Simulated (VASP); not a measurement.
# SnSe in VASP: further runs

Runs on SnSe. Level: r2SCAN. Tasks: single point.

Program: VASP 6.6.1. These are calculated values, not measurements. Logs are shortened: lines on timing, memory, paths and dates and some standing lists are left out, and cuts for length are marked.

## Step 1: The cell of the first run

Symmetry: I4mm, No. 107, tetragonal system. Conventional cell: a = 4.257 Å, b = 4.257 Å, c = 6.020 Å, α = 90.00°, β = 90.00°, γ = 90.00°. Within 3.8 Å of Sn (site symmetry 4mm) lie 6 Se at 2.91 to 3.11 Å. Within 3.8 Å of Se (site symmetry 4mm) lie 6 Sn at 2.91 to 3.11 Å.

## Step 2: Single point, r2SCAN

POSCAR

```
SnSe
1.0
    0.0000000000      3.0100000000      3.0100000000
    3.0100000000      0.0000000000      3.0100000000
    3.0100000000      3.0100000000      0.0000000000
Sn Se
1 1
Direct
   -0.0166112957     -0.0166112957      0.0166112957
    0.5000000000      0.5000000000      0.5000000000
```

INCAR.step1

```
PREC = Accurate ; ENCUT = 550
ISMEAR = 0 ; SIGMA = 0.01
LREAL = F ; LASPH = T
NELM = 120 ; NBANDS = 17
GGA = PE ; ALGO = Normal
EDIFF = 1E-5 ; LWAVE = T
LCHARG = F ; GGA_COMPAT = F
```

INCAR.step2

```
PREC = Accurate ; ENCUT = 550
EDIFF = 1E-6 ; ISMEAR = 0
SIGMA = 0.01 ; LREAL = F
LASPH = T ; NELM = 120
ALGO = Normal ; ISIF = 2
LWAVE = F ; LCHARG = T
METAGGA = R2SCAN ; LMIXTAU = T
LELF = T ; LVHAR = T
NBANDS = 17 ; ISTART = 1
GGA_COMPAT = F
```

KPOINTS

```
Automatic mesh
0
Gamma
  6 6 6
```

Potentials or basis: VASP PAW PBE potentials, release 64 (Sn_d, Se).

Started as:

```sh
$ cat potpaw_PBE.64/Sn_d/POTCAR potpaw_PBE.64/Se/POTCAR > POTCAR
$ cp INCAR.step1 INCAR
$ mpirun -np 1 vasp_std > vasp.out
$ cp INCAR.step2 INCAR
$ mpirun -np 1 vasp_std > vasp.out
```

OUTCAR:

```text
PREC = Accurate
   ENCUT = 550
   EDIFF = 1E-6
   ISMEAR = 0
   LREAL = F
   LASPH = T
   NELM = 120
   ISIF = 2
   METAGGA = R2SCAN
   ISTART = 1

 ion  position               nearest neighbor table
   1  0.983  0.983  0.017-   2 2.91   2 3.01   2 3.01   2 3.01   2 3.01   2 3.11
   2  0.500  0.500  0.500-   1 2.91   1 3.01   1 3.01   1 3.01   1 3.01   1 3.11

  LATTYP: Found a face centered cubic cell.
 ALAT       =     6.0200000000

  Lattice vectors:

 A1 = (   0.0000000000,   3.0100000000,   3.0100000000)
 A2 = (   3.0100000000,   0.0000000000,   3.0100000000)
 A3 = (   3.0100000000,   3.0100000000,   0.0000000000)

Analysis of symmetry for initial positions (statically):
=====================================================================
 Subroutine PRICEL returns:
 Original cell was already a primitive cell.

 Routine SETGRP: Setting up the symmetry group for a
 face centered cubic supercell.

 Subroutine GETGRP returns: Found  8 space group operations
 (whereof  8 operations were pure point group operations)
 out of a pool of 48 trial point group operations.

The static configuration has the point symmetry C_4v.

Analysis of symmetry for dynamics (positions and initial velocities):
=====================================================================
 Subroutine PRICEL returns:
 Original cell was already a primitive cell.

 Routine SETGRP: Setting up the symmetry group for a
 face centered cubic supercell.

 Subroutine GETGRP returns: Found  8 space group operations
 (whereof  8 operations were pure point group operations)
 out of a pool of 48 trial point group operations.

The dynamic configuration has the point symmetry C_4v.

 Subroutine INISYM returns: Found  8 space group operations
 (whereof  8 operations are pure point group operations),
 and found     1 'primitive' translations

----------------------------------------------------------------------------------------

                                     Primitive cell

  volume of cell :      54.5418

  direct lattice vectors                    reciprocal lattice vectors
     0.000000000  3.010000000  3.010000000    -0.166112957  0.166112957  0.166112957
     3.010000000  0.000000000  3.010000000     0.166112957 -0.166112957  0.166112957
     3.010000000  3.010000000  0.000000000     0.166112957  0.166112957 -0.166112957

  length of vectors
     4.256782823  4.256782823  4.256782823     0.287716081  0.287716081  0.287716081

[... 79 lines left out ...]
   NELM   =    120;   NELMIN=  2; NELMDL=  0     # of ELM steps
   EDIFF  = 0.1E-05   stopping-criterion for ELM
   LREAL  =      F    real-space projection
   EDIFFG = 0.1E-04   stopping-criterion for IOM
   NSW    =      0    number of steps for IOM
   IBRION =     -1    ionic relax: 0-MD 1-quasi-New 2-CG
   NFREE  =      0    steps in history (QN), initial steepest desc. (CG)
   ISIF   =      2    stress and relaxation
   ISYM   =      2    0-nonsym 1-usesym 2-fastsym
   POTIM  = 0.5000    time-step for ionic-motion
   TEBEG  =    0.0;   TEEND  =   0.0 temperature during run
   PSTRESS=    0.0 pullay stress
   NELECT =      20.0000    total number of electrons
   NUPDOWN=      -1.0000    fix difference up-down
   EMIN   =  10.00;   EMAX   =-10.00  energy-range for DOS
   EFERMI =   0.00;   METHOD = LEGACY
   ISMEAR =     0;   SIGMA  =   0.01  broadening in eV -4-tet -1-fermi 0-gaus
   EFERMI_NEDOS =   21; number of points for ismear=-14 and -15
   IALGO  =     38    algorithm
   IMIX   =      4    mixing-type and parameters
     AMIX     =   0.40;   BMIX     =  1.00
     AMIX_MAG =   1.60;   BMIX_MAG =  1.00
  volume/ion in A,a.u.               =      27.27       184.03
  Fermi-wavevector in a.u.,A,eV,Ry     =   1.171768  2.214321 18.681350  1.373040
  Thomas-Fermi vector in A             =   2.308207
   LORBIT       =      0    0 simple, 1 ext, 2 COOP (PROOUT), +10 PAW based schemes
   METAGGA = R2SCAN    functional components
   LHFCALC =     F    Hartree Fock is set to
   AEXX    =    0.0000 exact exchange contribution
   IVDW    =     0    specifies the selected vdW correction
   LEPSILON=     F    determine dielectric tensor
   LRPA    =     F    only Hartree local field effects (RPA)
 non-spin polarized calculation
 Gauss-broadening in eV      SIGMA  =   0.01
  energy-cutoff  :      550.00
  volume of cell :       54.54
 maximum number of plane-waves:      1639
 NGX is ok and might be reduce to    36

 number of electron      20.0000000 magnetization

 Free energy of the ion-electron system (eV)
  ---------------------------------------------------
  ext. energy  EPLUGINS =         0.00000000
  ---------------------------------------------------
  free energy    TOTEN  =       -39.89328834 eV

  energy without entropy =      -39.89328834  energy(sigma->0) =      -39.89328834

 E-fermi :   5.7996     XC(G=0): -10.1932

 val. band max:        5.6735833629   @ k =   0.5000   0.0000   0.0000
 cond. band min:       6.1808334941   @ k =   0.5000   0.0000   0.0000
 fundamental gap:      0.5072501311
 Fermi energy:         5.7996012457

 k-point     1 :       0.0000    0.0000    0.0000
  band No.  band energies     occupation
      1     -16.8396      2.00000
      2     -16.8382      2.00000
      3     -16.8372      2.00000
      4     -16.8348      2.00000
      5     -16.8348      2.00000
      6      -9.0440      2.00000
[... 457 lines left out ...]
      4     -16.8239      2.00000
      5     -16.8235      2.00000
      6      -8.0390      2.00000
[... 9 lines left out ...]
     16      15.9953      0.00000
     17      16.5222      0.00000

 [... further k-points ...]

------------------------ aborting loop because EDIFF is reached ----------------------------------------

  FORCE on cell =-STRESS in cart. coord.  units (eV):
  Direction    XX          YY          ZZ          XY          YZ          ZX
  --------------------------------------------------------------------------------------
  -------------------------------------------------------------------------------------
  Total       -0.1147428     -0.1147428     -0.0295782      0.0000000      0.0000000      0.0000000
  in kB       -3.3705950     -3.3705950     -0.8688673      0.0000000      0.0000000      0.0000000
  external PRESSURE =      -2.5366858 kB  Pullay stress =       0.0000000 kB

 VOLUME and BASIS-vectors are now :
 -----------------------------------------------------------------------------
  energy-cutoff  :      550.00
  volume of cell :       54.54
      direct lattice vectors                 reciprocal lattice vectors
     0.000000000  3.010000000  3.010000000    -0.166112957  0.166112957  0.166112957
     3.010000000  0.000000000  3.010000000     0.166112957 -0.166112957  0.166112957
     3.010000000  3.010000000  0.000000000     0.166112957  0.166112957 -0.166112957

 POSITION                                       TOTAL-FORCE (eV/Angst)
 -----------------------------------------------------------------------------------
      3.01000      3.01000      5.92000         0.000000      0.000000     -0.026238
      3.01000      3.01000      3.01000         0.000000      0.000000      0.026238
 -----------------------------------------------------------------------------------
    total drift:                               -0.000000     -0.000000     -0.000299

  FREE ENERGIE OF THE ION-ELECTRON SYSTEM (eV)
  ---------------------------------------------------
  free  energy   TOTEN  =       -39.8932883431 eV

  energy  without entropy=      -39.8932883431  energy(sigma->0) =      -39.89328834
```

OSZICAR.step1:

```text
N       E                     dE             d eps       ncg     rms          rms(c)
DAV:   1     0.135349790109E+03    0.13535E+03   -0.10166E+04  1038   0.151E+03
DAV:   2     0.520422566187E+01   -0.13015E+03   -0.12591E+03  1076   0.358E+02
DAV:   3    -0.806350913464E+01   -0.13268E+02   -0.13162E+02  1301   0.969E+01
DAV:   4    -0.840066960064E+01   -0.33716E+00   -0.33690E+00  1216   0.162E+01
DAV:   5    -0.840997869703E+01   -0.93091E-02   -0.93088E-02  1582   0.263E+00    0.313E+00
DAV:   6    -0.823402619581E+01    0.17595E+00   -0.43627E-01  1448   0.386E+00    0.189E+00
DAV:   7    -0.823286430754E+01    0.11619E-02   -0.78538E-02  1207   0.125E+00    0.922E-01
DAV:   8    -0.823473104605E+01   -0.18667E-02   -0.81787E-03  1266   0.795E-01    0.101E-01
DAV:   9    -0.823458698939E+01    0.14406E-03   -0.13261E-03  1484   0.294E-01    0.503E-02
DAV:  10    -0.823464700351E+01   -0.60014E-04   -0.15939E-04  1202   0.712E-02    0.120E-02
DAV:  11    -0.823465231085E+01   -0.53073E-05   -0.15362E-05  1238   0.328E-02
   1 F= -.82346523E+01 E0= -.82346523E+01  d E =-.219384E-12
```

It took 2.7 min on 1 thread of Intel Xeon 8481C, shared host; peak memory 0.23 GiB.

What came out:

| Property | Result |
| --- | --- |
| Free energy | -39.8933 eV |
| Pressure | -0.3 GPa |
| Largest force | 0.026 eV/Å |
| Band gap on the k mesh | 0.51 eV |

Forces on the atoms (eV/Å):
```
Sn   0.000  0.000 -0.026
Se   0.000  0.000  0.026
```

Stress tensor (GPa, compression positive):
```
-0.34  0.00  0.00
 0.00 -0.34  0.00
 0.00  0.00 -0.09
```

Levels at points of the mesh, in eV from the valence-band top:
```csv
k point,band 8,band 9,band 10,band 11,band 12,band 13
"(0.00, 0.00, 0.00)",-2.64,-2.61,-2.61,4.30,4.30,4.41
"(0.50, 0.00, 0.00)",-2.40,-2.36,0.00,0.51,1.17,1.23
"(0.50, 0.50, 0.00)",-5.70,-4.08,-4.08,3.14,5.49,5.49
"(0.00, 0.50, 0.50)",-5.92,-4.07,-4.07,3.06,5.52,5.57
```

Caveat: semilocal functionals underestimate gaps, and a narrow one can read as zero; the PAW data sets were made with another functional, which shifts forces and pressure a little; spin-orbit coupling is left out, which moves the levels of the heavy elements.

## Step 3: Single point, r2SCAN

Edit POSCAR of step 2 so:

```diff
@@ -8,3 +8,3 @@
 Direct
-   -0.0166112957     -0.0166112957      0.0166112957
+    0.0000000000      0.0000000000      0.0000000000
     0.5000000000      0.5000000000      0.5000000000
```

INCAR.step1

```
PREC = Accurate
ENCUT = 550
ISMEAR = 0
SIGMA = 0.01
LREAL = False
LASPH = True
NELM = 120
NBANDS = 17
GGA = PE
ALGO = Normal
EDIFF = 1E-5
LWAVE = True
LCHARG = False
GGA_COMPAT = False
```

INCAR.step2

```
PREC = Accurate
ENCUT = 550
EDIFF = 1E-6
ISMEAR = 0
SIGMA = 0.01
LREAL = False
LASPH = True
NELM = 120
ALGO = Normal
ISIF = 2
LWAVE = False
LCHARG = False
METAGGA = R2SCAN
LMIXTAU = True
NBANDS = 17
ISTART = 1
GGA_COMPAT = False
```

KPOINTS is that of step 2.

Potentials or basis: VASP PAW PBE potentials, release 64 (Sn_d, Se).

Started as:

```sh
$ cat potpaw_PBE.64/Sn_d/POTCAR potpaw_PBE.64/Se/POTCAR > POTCAR
$ cp INCAR.step1 INCAR
$ mpirun -np 1 vasp_std > vasp.out
$ cp INCAR.step2 INCAR
$ mpirun -np 1 vasp_std > vasp.out
```

Wall time 75 s (1 thread of Intel Xeon 8481C, shared host); peak memory 0.22 GiB.

It converged, with:

```yaml
Free_energy: -39.8915 eV
Pressure: -0.4 GPa
Band_gap_on_the_k_mesh: 0.45 eV
```

Levels at points of the mesh, in eV from the valence-band top:
```tsv
k point	band 8	band 9	band 10	band 11	band 12	band 13
(0.00, 0.00, 0.00)	-2.65	-2.65	-2.65	4.36	4.36	4.36
(0.50, 0.00, 0.00)	-2.38	-2.38	0.00	0.45	1.13	1.13
(0.50, 0.50, 0.00)	-5.95	-4.11	-4.11	3.12	5.46	5.46
```

Caveat: semilocal functionals underestimate gaps, and a narrow one can read as zero; the PAW data sets were made with another functional, which shifts forces and pressure a little; spin-orbit coupling is left out, which moves the levels of the heavy elements. A k mesh can miss the band edges.
